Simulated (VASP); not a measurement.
# Al2Si: relaxation of cell and atoms with PBE

Al2Si:

```
Al Si
1.0
     2.71463   -2.73849    0.00000
     2.71463    2.73849    0.00000
     0.00000    0.00000    3.71871
Al Si
2 1
Cartesian
  1.3573 -1.3692 0.0000
  1.3573 1.3692 0.0000
  0.0000 0.0000 1.8594
```

The cell was generated, and may not be a known phase.

```json
{
 "Program": "VASP 6.6.1",
 "Task": "relaxation of cell and atoms",
 "Functional": "PBE",
 "Potentials or basis": "VASP PAW PBE potentials, release 64 (Al, Si)",
 "Cutoff": "500 eV",
 "k mesh": "4 × 4 × 6",
 "Occupations": "gaussian, width 0.1 eV",
 "Spin": "no spin polarisation",
 "Dipole correction": "no",
 "Further INCAR settings": "ALGO = Normal; EDIFF = 1e-07; IBRION = 2; EDIFFG = -0.04; NSW = 90; ISIF = 3"
}
```

```yaml
Relaxed_volume: 18.35 Å³/atom
Relaxed_cell: a = 3.880 Å, b = 3.880 Å, c = 3.656 Å, α = 90.00°, β = 90.00°, γ = 90.23°
Space_group_after_relaxing_to_0.1_Å: P4/mmm (No. 123)
Energy_gained_by_relaxing: 3.4 meV/atom
Ionic_steps: 4
Pressure_after_relaxing: -0.1 GPa
Band_gap_on_the_k_mesh: zero (bands 5 and 6 overlap by 4.37 eV)
```

Stress tensor (GPa, compression positive):
```
 0.03  0.00  0.00
 0.00 -0.14  0.00
 0.00  0.00 -0.04
```

The path:
| step | energy change (eV) | largest force (eV/Å) | pressure (GPa) | volume (Å³) |
| --- | --- | --- | --- | --- |
| 1 | 0.0000 | 0.0000 | -0.45 | 55.29 |
| 2 | -0.0099 | 0.0000 | 0.17 | 54.87 |
| 3 | -0.0100 | 0.0000 | 0.22 | 54.84 |
| 4 | -0.0101 | 0.0000 | -0.05 | 55.04 |

Final structure:
```
Al Si
1.0
     2.73783   -2.74899    0.00000
     2.73783    2.74899    0.00000
     0.00000    0.00000    3.65629
Al Si
2 1
Cartesian
  1.3689 -1.3745 0.0000
  4.1068 -1.3745 0.0000
  2.7378 -2.7490 1.8281
```

Levels at points of the mesh, in eV from the Fermi level:
```
           k point  band 3  band 4  band 5  band 6  band 7  band 8
(0.00, 0.00, 0.00)   -2.37   -1.64   -1.33   -0.28    1.42    6.20
(0.50, 0.00, 0.00)   -1.32   -0.62    0.98    1.67    1.74    1.95
(0.50, 0.50, 0.00)   -6.05   -3.56    0.40    3.13    3.53    3.57
(0.00, 0.00, 0.50)    0.01    0.05    0.17    0.17    1.26    1.86
(0.50, 0.00, 0.50)   -5.24   -4.23    0.85    1.53    3.13    3.70
(0.50, 0.50, 0.50)   -3.45   -3.43   -3.39   -3.39   -2.25    1.33
```

It took 61 s on 1 thread of Intel Xeon 8481C (shared host), peak memory 0.15 GiB.

Caveat: the k points lie up to 0.40 Å⁻¹ apart in the final cell, too coarse for converged energies and pressures of a metal.
